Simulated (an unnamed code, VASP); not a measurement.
## Al2Cu in VASP and in the unnamed code

POSCAR

```
Al2Cu
1.0
   -3.0335000000      3.0335000000      2.4385000000
    3.0335000000     -3.0335000000      2.4385000000
    3.0335000000      3.0335000000     -2.4385000000
Cu Al
2 4
Direct
    0.2500000000      0.2500000000      0.0000000000
    0.7500000000      0.7500000000      0.0000000000
    0.3419000000      0.1581000000      0.5000000000
    0.8419000000      0.3419000000      0.1838000000
    0.6581000000      0.8419000000      0.5000000000
    0.1581000000      0.6581000000      0.8162000000
```

INCAR.step1

```
SYSTEM = Al2Cu
PREC = Accurate
ENCUT = 600
ISMEAR = -1
SIGMA = 0.05
LREAL = .False.
LASPH = .True.
NELM = 100
GGA = PE
ALGO = Normal
EDIFF = 1E-4
LWAVE = .True.
LCHARG = .False.
```

The input INCAR.step2:

```
SYSTEM = Al2Cu
PREC = Accurate
ENCUT = 600
EDIFF = 1E-6
ISMEAR = -1
SIGMA = 0.05
LREAL = .False.
LASPH = .True.
NELM = 100
ALGO = Normal
ISIF = 3
LWAVE = .False.
LCHARG = .False.
METAGGA = R2SCAN
LMIXTAU = .True.
IBRION = 2
NSW = 60
EDIFFG = -0.01
ISTART = 1
```

The input KPOINTS:

```
regular mesh
0
Gamma
  7 7 7
  0 0 0
```

File input.yaml:

```yaml
crystal:
  lattice:
    - [-3.0335, 3.0335, 2.4385]
    - [3.0335, -3.0335, 2.4385]
    - [3.0335, 3.0335, -2.4385]
  atoms:
    - { symbol: Cu, position: [0.25, 0.25, 0.0] }
    - { symbol: Cu, position: [0.75, 0.75, 0.0] }
    - { symbol: Al, position: [0.3419, 0.1581, 0.5] }
    - { symbol: Al, position: [0.8419, 0.3419, 0.1838] }
    - { symbol: Al, position: [0.6581, 0.8419, 0.5] }
    - { symbol: Al, position: [0.1581, 0.6581, 0.8162] }
hamiltonian:
  xc: r2scan
  pseudopotentials: { kind: paw }
kpoints:
  mp_grid: { grid: [7, 7, 7] }
scf:
  occupations: { method: fermi_dirac, width: 0.05 }
output:
  forces: true
  stress: true
  eigenvalues: true
relax:
  f_tol: 0.01
  max_steps: 40
  cell: { stress_tol: 0.05 }
```

Alike in both runs: task relaxation of cell and atoms; functional r2SCAN; k mesh 7 × 7 × 7; occupations fermi-dirac, width 0.05 eV; no spin polarisation.

|  | VASP | unnamed code |
| --- | --- | --- |
| version | VASP 6.6.1 | unnamed code |
| potentials or method | VASP PAW PBE potentials, release 64 (Cu, Al) | unnamed-code PAW |
| plane-wave cutoff (eV) | 600 | 500 |
| valence electrons in the cell | 34 | 50 |

The unnamed code gave:

| Item | Value |
| --- | --- |
| gap on the k mesh at the Fermi level, each at its own relaxed structure (eV) | none |
| relaxed volume (Å³/atom) | 14.41 |
| relaxed length of the cell vector where the two differ most in proportion (Å) | 4.873 |

Question: Which values does VASP return?

Answer: gap on the k mesh at the Fermi level, each at its own relaxed structure (eV): none; relaxed volume (Å³/atom): 14.40; relaxed length of the cell vector where the two differ most in proportion (Å): 4.872.

VASP's potentials were made for PBE, not for r2SCAN. A gap of «none» marks a metal or a gap that the smearing closes. VASP's potentials hold 34 valence electrons a cell and the unnamed code's 50, so a difference there can come from the potentials and not from the codes.

Noted on the unnamed code's run: the plane-wave basis is chosen anew once the cell has moved, so the energies of steps on either side of that aren't comparable.

Time and hardware:

|  | VASP | unnamed code |
| --- | --- | --- |
| wall time | not given | 17 s |
| run on | 1 core | 2 threads |
| processor | Intel Xeon 6975P-C (Granite Rapids) | Intel Xeon 6975P-C (Granite Rapids) |
| launch command | `mpirun -np 1 vasp_std > vasp.out` | `dft run input.yaml --threads 2 --pin off --max-ram 5632MiB --backend cpu --events-out ev --progress --plain --runs-dir out` |

Each run was timed once on a host shared with other jobs, which can slow it. The unnamed code's time covers its whole relaxation, of 5 steps. The unnamed code was a development build. These times show the scale of the cost.
